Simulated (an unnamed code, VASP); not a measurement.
Pt in VASP and in the unnamed code

Contents of POSCAR:

```
Pt
1.0
    2.7330589596      0.0000000000      0.0000000000
   -1.3665294798      2.4147146202      0.0000000000
    0.0000000000      0.0000000000      4.7921340000
Pt
2
Direct
    0.6666666667      0.3333333333      0.7500000000
    0.3333333333      0.6666666667      0.2500000000
```

File INCAR.step1:

```
SYSTEM = Pt
PREC = Accurate
ENCUT = 630
ISMEAR = 0
SIGMA = 0.15
LREAL = .False.
LASPH = .True.
NELM = 120
NBANDS = 25
GGA = PE
ALGO = Normal
EDIFF = 1E-5
LWAVE = .True.
LCHARG = .False.
GGA_COMPAT = .False.
```

The input INCAR.step2:

```
SYSTEM = Pt
PREC = Accurate
ENCUT = 630
EDIFF = 1E-6
ISMEAR = 0
SIGMA = 0.15
LREAL = .False.
LASPH = .True.
NELM = 120
ALGO = Normal
ISIF = 2
LWAVE = .False.
LCHARG = .False.
METAGGA = R2SCAN
LMIXTAU = .True.
NBANDS = 25
ISTART = 1
GGA_COMPAT = .False.
```

KPOINTS

```
Automatic mesh
0
Gamma
  18 18 10
  0 0 0
```

Input for the unnamed code:

```yaml
crystal:
  lattice:
    - [2.7330589596, 0.0, 0.0]
    - [-1.3665294798, 2.4147146202, 0.0]
    - [0.0, 0.0, 4.792134]
  atoms:
    - { symbol: Pt, position: [0.6666666667, 0.3333333333, 0.75] }
    - { symbol: Pt, position: [0.3333333333, 0.6666666667, 0.25] }
basis:
  ecutwfc: 500
kpoints:
  mp_grid: { grid: [18, 18, 10] }
hamiltonian:
  xc: r2scan
scf:
  occupations: { method: gaussian, width: 0.15 }
output:
  forces: true
  stress: true
  eigenvalues: true
  write_density: true
  write_potential: true
  elf: true
  volumetric_format: npy
```

Change from the starting cell: strain -0.0100 x Voigt [1, -1, 0, 0, 0, 0], atoms carried along.

Alike in both runs: task single point; functional r2SCAN; k mesh 18 × 18 × 10; occupations gaussian, width 0.15 eV; no spin polarisation.

|  | VASP | unnamed code |
| --- | --- | --- |
| version | VASP 6.6.1 | unnamed code |
| potentials or method | VASP PAW PBE potentials, release 64 (Pt_sv_GW) | scalar-relativistic, plane waves, PAW |
| plane-wave cutoff (eV) | 630 | 500 |
| valence electrons in the cell | 36 | 36 |

```csv
,VASP,unnamed code,unnamed code less VASP
gap on the k mesh at the Fermi level (eV),none,none,-
pressure (GPa),-7.0,-6.3,+0.69
"traceless stress, the component that is largest in VASP (GPa)",-2.65,-2.67,-0.014
rms of the force components (eV/Å),0.004,0.004,-0.0001
```

VASP's potentials were made for PBE, not for r2SCAN. Atom by atom the forces differ by 0.000 eV/Å (rms over components). A gap of «none» marks a metal or a gap that the smearing closes. The functional is the same, so the differences come from potentials, cutoffs and numerics.

Neither program's run includes spin-orbit coupling.

Cost of the runs:

|  | VASP | unnamed code |
| --- | --- | --- |
| wall time | not given | 100 s |
| run on | 1 core | 1 thread |
| processor | Intel Xeon 6975P-C (Granite Rapids) | Intel Xeon at 2.5 GHz (Skylake/Cascade Lake) |
| launch command | `mpirun -np 1 vasp_std > vasp.out` | `dft run input.yaml --threads 1 --pin off --max-ram 2560MiB --backend cpu --events-out ev --progress --plain --runs-dir out` |

Each time is that of a single run on a shared host, so it is rough. A run may also have computed things that aren't shown. The unnamed code was a development build. These times show the scale of the cost.
